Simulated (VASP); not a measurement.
# GaP (NiAs type) (P6_3/mmc) in VASP: notebook

Runs on GaP (NiAs type). Level: PBE. Tasks: single point.

All numbers are computed with VASP 6.6.1; they aren't measurements. Logs are shortened: lines on timing, memory, paths and dates and some standing lists are left out, and cuts for length are marked.

## Step 1: The cell of the first run

It takes space group P6_3/mmc (No. 194, hexagonal). Conventional cell: a = 2.871 Å, b = 2.871 Å, c = 5.895 Å, α = 90.00°, β = 90.00°, γ = 120.00°. Ga (site symmetry -3m) has 6 P at 2.22 Å and 8 Ga at 2.87 to 2.95 Å within 3.0 Å. P (site symmetry -6m2) has 6 Ga at 2.22 Å and 6 P at 2.87 Å within 2.9 Å.

## Step 2: Single point, PBE

Input file INCAR:

```
SYSTEM = GaP
PREC = Accurate
ENCUT = 500
EDIFF = 1E-6
ISMEAR = -1
SIGMA = 0.1
LREAL = .FALSE.
LASPH = .TRUE.
NELM = 120
ALGO = Normal
ISIF = 2
LWAVE = .FALSE.
LCHARG = .FALSE.
GGA = PE
NBANDS = 26
GGA_COMPAT = .FALSE.
```

Input file KPOINTS:

```
regular mesh
0
G
  13 13 7
  0 0 0
```

Input file POSCAR:

```
GaP
1.0
    2.8714955785      0.0000000000      0.0000000000
   -1.4357477893      2.4867881179      0.0000000000
    0.0000000000      0.0000000000      5.8949891243
Ga P
2 2
Direct
    0.0000000000      0.0000000000      0.0000000000
    0.0000000000      0.0000000000      0.5000000000
    0.3333333333      0.6666666667      0.2500000000
    0.6666666667      0.3333333333      0.7500000000
```

Potentials or basis: VASP PAW PBE potentials, release 64 (Ga_d, P).

Command:

```
> cat potpaw_PBE.64/Ga_d/POTCAR potpaw_PBE.64/P/POTCAR > POTCAR
> mpirun -np 1 vasp_std > vasp.out
```

OUTCAR:

```text
SYSTEM = GaP
   PREC = Accurate
   ENCUT = 500
   EDIFF = 1E-6
   ISMEAR = -1
   LREAL = .FALSE.
   LASPH = .TRUE.
   NELM = 120
   ISIF = 2
   GGA = PE

 ion  position               nearest neighbor table
   1  0.000  0.000  0.000-   3 2.22   4 2.22   4 2.22   3 2.22   4 2.22   3 2.22
   2  0.000  0.000  0.500-   3 2.22   4 2.22   4 2.22   3 2.22   4 2.22   3 2.22
   3  0.333  0.667  0.250-   1 2.22   2 2.22   1 2.22   2 2.22   1 2.22   2 2.22
   4  0.667  0.333  0.750-   1 2.22   2 2.22   1 2.22   2 2.22   1 2.22   2 2.22

  LATTYP: Found a hexagonal cell.
 ALAT       =     2.8714955785
 C/A-ratio  =     2.0529333802

  Lattice vectors:

 A1 = (   2.8714955785,   0.0000000000,   0.0000000000)
 A2 = (  -1.4357477893,   2.4867881179,   0.0000000000)
 A3 = (   0.0000000000,   0.0000000000,   5.8949891243)

Analysis of symmetry for initial positions (statically):
=====================================================================
 Subroutine PRICEL returns:
 Original cell was already a primitive cell.

 Routine SETGRP: Setting up the symmetry group for a
 hexagonal supercell.

 Subroutine GETGRP returns: Found 24 space group operations
 (whereof 12 operations were pure point group operations)
 out of a pool of 24 trial point group operations.

The static configuration has the point symmetry D_3d.
 The point group associated with its full space group is D_6h.

Analysis of symmetry for dynamics (positions and initial velocities):
=====================================================================
 Subroutine PRICEL returns:
 Original cell was already a primitive cell.

 Routine SETGRP: Setting up the symmetry group for a
 hexagonal supercell.

 Subroutine GETGRP returns: Found 24 space group operations
 (whereof 12 operations were pure point group operations)
 out of a pool of 24 trial point group operations.

The dynamic configuration has the point symmetry D_3d.
 The point group associated with its full space group is D_6h.

 Subroutine INISYM returns: Found 24 space group operations
 (whereof 12 operations are pure point group operations),
 and found     1 'primitive' translations

----------------------------------------------------------------------------------------

                                     Primitive cell

  volume of cell :      42.0949

  direct lattice vectors                    reciprocal lattice vectors
     2.871495578  0.000000000  0.000000000     0.348250580  0.201062566  0.000000000
    -1.435747789  2.486788118  0.000000000     0.000000000  0.402125132  0.000000000
     0.000000000  0.000000000  5.894989124     0.000000000  0.000000000  0.169635597

  length of vectors
     2.871495578  2.871495579  5.894989124     0.402125132  0.402125132  0.169635597

  position of ions in fractional coordinates (direct lattice)
     0.000000000  0.000000000  0.000000000
     0.000000000  0.000000000  0.500000000
     0.333333333  0.666666667  0.250000000
     0.666666667  0.333333333  0.750000000

  ion indices of the primitive-cell ions
   primitive index   ion index
                 1           1
                 2           2
                 3           3
                 4           4

----------------------------------------------------------------------------------------

 KPOINTS: regular mesh

Automatic generation of k-mesh.
 Grid dimensions read from file:
 generate k-points for:   13   13    7

 Generating k-lattice:

  Cartesian coordinates                     Fractional coordinates (reciprocal lattice)
     0.026788506  0.015466351  0.000000000     0.076923077  0.000000000  0.000000000
     0.000000000  0.030932702  0.000000000     0.000000000  0.076923077  0.000000000
     0.000000000  0.000000000  0.024233657     0.000000000  0.000000000  0.142857143

  Length of vectors
     0.030932702  0.030932702  0.024233657

  Shift w.r.t. Gamma in fractional coordinates (k-lattice)
     0.000000000  0.000000000  0.000000000

 Subroutine IBZKPT returns following result:
 ===========================================

 Found     84 irreducible k-points:

 Following reciprocal coordinates:
            Coordinates               Weight
  0.000000  0.000000  0.000000      1.000000
  0.076923 -0.000000  0.000000      6.000000
  0.153846 -0.000000  0.000000      6.000000
  0.230769 -0.000000  0.000000      6.000000
  0.307692 -0.000000  0.000000      6.000000
  0.384615 -0.000000  0.000000      6.000000
[... 16 lines left out ...]
  0.076923 -0.000000  0.142857     12.000000
  0.153846 -0.000000  0.142857     12.000000
 [... further k-points ...]
   k-points           NKPTS =     84   k-points in BZ     NKDIM =     84   number of bands    NBANDS=     26
   number of dos      NEDOS =    301   number of ions     NIONS =      4
   total plane-waves  NPLWV =  27648
   dimension x,y,z NGX =    24 NGY =   24 NGZ =   48
   dimension x,y,z NGXF=    48 NGYF=   48 NGZF=   96
   ions per type =               2   2
   NGX,Y,Z   is equivalent  to a cutoff of  13.89, 13.89, 13.54 a.u.
   NGXF,Y,Z  is equivalent  to a cutoff of  27.79, 27.79, 27.07 a.u.
 SYSTEM =  GaP
   PREC   = accura    normal or accurate (medium, high low for compatibility)
   ISTART =      0    job   : 0-new  1-cont  2-samecut
   ICHARG =      2    charge: 1-file 2-atom 10-const
   ISPIN  =      1    spin polarized calculation?
   LNONCOLLINEAR =      F non collinear calculations
   LSORBIT =      F    spin-orbit coupling
   LASPH  =      T    aspherical Exc in radial PAW
   ENCUT  =  500.0 eV  36.75 Ry    6.06 a.u.   5.24  5.24 10.75*2*pi/ulx,y,z
   NELM   =    120;   NELMIN=  2; NELMDL= -5     # of ELM steps
   EDIFF  = 0.1E-05   stopping-criterion for ELM
   LREAL  =      F    real-space projection
   EDIFFG = 0.1E-04   stopping-criterion for IOM
   NSW    =      0    number of steps for IOM
   IBRION =     -1    ionic relax: 0-MD 1-quasi-New 2-CG
   NFREE  =      0    steps in history (QN), initial steepest desc. (CG)
   ISIF   =      2    stress and relaxation
   ISYM   =      2    0-nonsym 1-usesym 2-fastsym
   POTIM  = 0.5000    time-step for ionic-motion
   TEBEG  =    0.0;   TEEND  =   0.0 temperature during run
   PSTRESS=    0.0 pullay stress
   NELECT =      36.0000    total number of electrons
   NUPDOWN=      -1.0000    fix difference up-down
   EMIN   =  10.00;   EMAX   =-10.00  energy-range for DOS
   EFERMI =   0.00;   METHOD = LEGACY
   ISMEAR =    -1;   SIGMA  =   0.10  broadening in eV -4-tet -1-fermi 0-gaus
   EFERMI_NEDOS =   21; number of points for ismear=-14 and -15
   IALGO  =     38    algorithm
   IMIX   =      4    mixing-type and parameters
     AMIX     =   0.40;   BMIX     =  1.00
     AMIX_MAG =   1.60;   BMIX_MAG =  1.00
  volume/ion in A,a.u.               =      10.52        71.02
  Fermi-wavevector in a.u.,A,eV,Ry     =   1.553933  2.936508 32.854103  2.414708
  Thomas-Fermi vector in A             =   2.658092
   LORBIT       =      0    0 simple, 1 ext, 2 COOP (PROOUT), +10 PAW based schemes
   GGA     = PE    functional components
   LHFCALC =     F    Hartree Fock is set to
   AEXX    =    0.0000 exact exchange contribution
   IVDW    =     0    specifies the selected vdW correction
   LEPSILON=     F    determine dielectric tensor
   LRPA    =     F    only Hartree local field effects (RPA)
 non-spin polarized calculation
  energy-cutoff  :      500.00
  volume of cell :       42.09
 maximum number of plane-waves:      1083
 NGX is ok and might be reduce to    24

 number of electron      35.9999988 magnetization

 Free energy of the ion-electron system (eV)
  ---------------------------------------------------
  ext. energy  EPLUGINS =         0.00000000
  ---------------------------------------------------
  free energy    TOTEN  =        -9.60764026 eV

  energy without entropy =       -9.57081994  energy(sigma->0) =       -9.58923010

 E-fermi :  13.6038     XC(G=0): -13.5092

 val. band max:       13.5976837364   @ k =   0.2308   0.1538   0.0000
 cond. band min:      13.6264025976   @ k =   0.1538  -0.0000   0.1429
 fundamental gap:      0.0287188611
 Fermi energy:        13.6037517916

 k-point     1 :       0.0000    0.0000    0.0000
  band No.  band energies     occupation
      1      -4.9941      2.00000
      2      -2.5071      2.00000
      3      -2.4064      2.00000
      4      -2.3899      2.00000
      5      -2.3899      2.00000
      6      -2.3117      2.00000
[... 18 lines left out ...]
     25      22.6154      0.00000
     26      22.8831      0.00000

 k-point     2 :       0.0769   -0.0000    0.0000
  band No.  band energies     occupation
      1      -4.8596      2.00000
      2      -2.5225      2.00000
      3      -2.4897      2.00000
      4      -2.3788      2.00000
      5      -2.3760      2.00000
      6      -2.3215      2.00000
[... 18 lines left out ...]
     25      21.6472      0.00000
     26      22.9903      0.00000

 k-point     3 :       0.1538   -0.0000    0.0000
  band No.  band energies     occupation
      1      -4.4646      2.00000
      2      -2.7477      2.00000
      3      -2.4477      2.00000
      4      -2.3920      2.00000
      5      -2.3570      2.00000
      6      -2.2802      2.00000
[... 18 lines left out ...]
     25      22.3837      0.00000
     26      23.0632      0.00000

 k-point     4 :       0.2308   -0.0000    0.0000
  band No.  band energies     occupation
      1      -3.8545      2.00000
      2      -2.9174      2.00000
      3      -2.4630      2.00000
      4      -2.4206      2.00000
      5      -2.3483      2.00000
      6      -2.2365      2.00000
[... 18 lines left out ...]
     25      24.1642      0.00000
     26      24.4901      0.00000
[... 496 lines left out ...]
      1      -4.9071      2.00000
      2      -2.4994      2.00000
      3      -2.4551      2.00000
      4      -2.3854      2.00000
      5      -2.3854      2.00000
      6      -2.3150      2.00000
[... 18 lines left out ...]
     25      23.0198      0.00000
     26      23.7419      0.00000

 k-point    23 :       0.0769   -0.0000    0.1429
  band No.  band energies     occupation
      1      -4.7736      2.00000
      2      -2.5757      2.00000
      3      -2.4832      2.00000
      4      -2.3823      2.00000
      5      -2.3740      2.00000
      6      -2.3254      2.00000
[... 18 lines left out ...]
     25      21.9030      0.00000
     26      23.2776      0.00000

 k-point    24 :       0.1538   -0.0000    0.1429
  band No.  band energies     occupation
      1      -4.3824      2.00000
      2      -2.7785      2.00000
      3      -2.4423      2.00000
      4      -2.3931      2.00000
      5      -2.3509      2.00000
      6      -2.2856      2.00000
[... 18 lines left out ...]
     25      22.3723      0.00000
     26      23.2778      0.00000

 [... further k-points ...]

------------------------ aborting loop because EDIFF is reached ----------------------------------------

  FORCE on cell =-STRESS in cart. coord.  units (eV):
  Direction    XX          YY          ZZ          XY          YZ          ZX
  --------------------------------------------------------------------------------------
  -------------------------------------------------------------------------------------
  Total       31.4532470     31.4532470     31.4310363     -0.0000000     -0.0000000      0.0000000
  in kB     1197.1432594   1197.1432595   1196.2978960     -0.0000000     -0.0000000      0.0000000
  external PRESSURE =    1196.8614716 kB  Pullay stress =       0.0000000 kB

 VOLUME and BASIS-vectors are now :
 -----------------------------------------------------------------------------
  energy-cutoff  :      500.00
  volume of cell :       42.09
      direct lattice vectors                 reciprocal lattice vectors
     2.871495578  0.000000000  0.000000000     0.348250580  0.201062566  0.000000000
    -1.435747789  2.486788118  0.000000000     0.000000000  0.402125132  0.000000000
     0.000000000  0.000000000  5.894989124     0.000000000  0.000000000  0.169635597

 POSITION                                       TOTAL-FORCE (eV/Angst)
 -----------------------------------------------------------------------------------
      0.00000      0.00000      0.00000         0.000000     -0.000000      0.000000
      0.00000      0.00000      2.94749         0.000000     -0.000000      0.000000
     -0.00000      1.65786      1.47375        -0.000000      0.000000     -0.000000
      1.43575      0.82893      4.42124         0.000000      0.000000      0.000000
 -----------------------------------------------------------------------------------
    total drift:                               -0.000000      0.000000      0.000000

  FREE ENERGIE OF THE ION-ELECTRON SYSTEM (eV)
  ---------------------------------------------------
  free  energy   TOTEN  =        -9.6076402593 eV

  energy  without entropy=       -9.5708199379  energy(sigma->0) =       -9.58923010
```

Run time: 61 s. Hardware: 1 thread of Intel Xeon 8259CL, shared host; peak memory 0.22 GiB.

What came out:

| Property | Result |
| --- | --- |
| Free energy | -9.6076 eV |
| Pressure | 119.7 GPa |
| Band gap on the k mesh | zero (bands 18 and 19 overlap by 6.30 eV) |

Stress tensor (GPa, compression positive):
```
119.71   0.00   0.00
  0.00 119.71   0.00
  0.00   0.00 119.63
```

Caveat: the cell stands under pressure.

## Step 3: Single point, PBE

Input file INCAR:

```
PREC     = Accurate       # precision mode
ENCUT    = 500            # plane-wave cutoff, eV
EDIFF    = 1E-6           # SCF threshold, eV
ISMEAR   = -1             # smearing method
SIGMA    = 0.1            # smearing width, eV
LREAL    = F              # projectors in reciprocal space
LASPH    = T              # aspherical terms in the spheres
NELM     = 120            # most SCF steps
ALGO     = Normal         # electronic algorithm
ISIF     = 2              # what is computed and relaxed
LWAVE    = F              # write WAVECAR
LCHARG   = F              # write CHGCAR
GGA      = PE             # functional
NBANDS   = 26             # bands
GGA_COMPAT= F
```

Input file KPOINTS:

```
regular mesh
0
Gamma
  13 13 7
```

POSCAR is that of step 2.

Potentials or basis: VASP PAW PBE potentials, release 64 (Ga_d, P).

Command:

```
> cat potpaw_PBE.64/Ga_d/POTCAR potpaw_PBE.64/P/POTCAR > POTCAR
> mpirun -np 1 vasp_std > vasp.out
```

Wall time 49 s (1 thread of Intel Xeon 8259CL, shared host); peak memory 0.22 GiB.

Results (log left out):

- Free energy: -9.6076 eV
- Pressure: 119.7 GPa
- Band gap on the k mesh: zero (bands 18 and 19 overlap by 6.30 eV)

Stress tensor (GPa, compression positive):
```
119.71   0.00   0.00
  0.00 119.71   0.00
  0.00   0.00 119.63
```

Levels at points of the mesh, in eV from the Fermi level:
```csv
k point,band 14,band 15,band 16,band 17,band 18,band 19,band 20,band 21,band 22,band 23
"(0.00, 0.00, 0.00)",-3.96,1.32,1.70,1.70,2.53,2.53,6.60,6.65,6.65,8.85
```

Caveat: the cell stands under pressure.

The gap in the log of VASP goes by the Fermi energy; the results here count the filled bands.